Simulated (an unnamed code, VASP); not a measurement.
## One calculation of MgSe, two programs

```xyz
2
Lattice="0.0000 2.9356 2.9356 2.9356 0.0000 2.9356 2.9356 2.9356 0.0000" Properties=species:S:1:pos:R:3 pbc="T T T"
Mg    0.0000    0.0000    0.0000
Se    1.4678    1.4678    1.4678
```

Alike in both runs: functional LDA; k mesh 8 × 8 × 8; occupations gaussian, width 0.02 eV; no spin polarisation.

The unnamed code relaxed the structure, and its values are those at the end. VASP's run is a single point on that final structure, the one shown.

|  | VASP | unnamed code |
| --- | --- | --- |
| version | VASP 6.6.1 | unnamed code |
| potentials or method | VASP PAW LDA potentials, release 64 (Mg, Se), cutoff 600 eV | scalar-relativistic, plane waves, PAW |
| valence electrons in the cell | 8 | 26 |

|  | VASP | unnamed code | unnamed code less VASP |
| --- | --- | --- | --- |
| gap on the k mesh at the Fermi level (eV) | 2.57 | 2.55 | -0.018 |
| least direct gap on the mesh (eV) | 2.57 | 2.55 | -0.018 |
| pressure (GPa) | -0.2 | 0.0 | +0.16 |

The unnamed code warns that its potentials were made for another functional, while VASP's fit it. LDA's correlation is that of Perdew and Zunger in VASP and of Perdew and Wang (1992) in the unnamed code. VASP's potentials hold 8 valence electrons a cell and the unnamed code's 26, so a difference there can come from the potentials and not from the codes.

Run times:

- unnamed code: 2.2 s of wall time on 4 threads of an Intel Xeon 6975P-C (Granite Rapids), started by `dft run input.yaml --threads 4 --pin off --max-ram 12288MiB --backend cpu --events-out ev --progress --plain --runs-dir out`.

Each time is that of a single run on a shared host, so it is rough. The unnamed code's time covers its whole relaxation, of 4 steps. The unnamed code was a development build. These times show the scale of the cost.
